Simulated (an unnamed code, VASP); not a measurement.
## Two plane-wave programs on InO

```
In O
1.0
     1.72479   -2.98742    0.00000
    -5.17436   -2.98742    0.00000
     0.00000    0.00000  -15.86688
In O
4 4
Cartesian
  -1.7248 -4.9790 -6.5048
  0.0000 -1.9916 -6.5048
  -1.7248 -4.9790 -9.3621
  0.0000 -1.9916 -9.3621
  -1.7248 -2.9874 -5.7168
  0.0000 0.0000 -5.7168
  -1.7248 -2.9874 -10.1501
  0.0000 0.0000 -10.1501
```

Alike in both runs: task single point; functional PBE; k mesh 4 × 2 × 1; occupations gaussian, width 0.1 eV; no spin polarisation.

|  | VASP | unnamed code |
| --- | --- | --- |
| version | VASP 6.6.1 | unnamed code |
| potentials or method | VASP PAW PBE potentials, release 64 (In_d, O), cutoff 520 eV | scalar-relativistic, plane waves, PAW |
| valence electrons in the cell | 76 | 76 |

The unnamed code gave:

```
gap on the k mesh at the Fermi level (eV) : 0.39
least direct gap on the mesh (eV)         : 0.59
rms of the force components (eV/Å)        : 0.013
```

Which values does VASP return?

gap on the k mesh at the Fermi level (eV): 0.38; least direct gap on the mesh (eV): 0.57; rms of the force components (eV/Å): 0.031.

Atom by atom the forces differ by 0.020 eV/Å (rms over components). The functional is the same, so the differences come from potentials, cutoffs and numerics.

The k mesh is coarse, so the values compare programs but aren't converged.

How long it took:

|  | VASP | unnamed code |
| --- | --- | --- |
| wall time | not given | 5.6 s |
| run on | 1 core | 1 thread |
| processor | AMD EPYC 9R45 (Zen 5) | Arm Neoverse V2 |
| launch command | `mpirun -np 1 vasp_std > vasp.out` | `dft run input.yaml --threads 1 --pin off --max-ram 2560MiB --backend cpu --events-out ev --progress --plain --runs-dir out` |

Each run was timed once on a host shared with other jobs, which can slow it. A time includes anything else that the run computed. The unnamed code was a development build. These times show the scale of the cost.
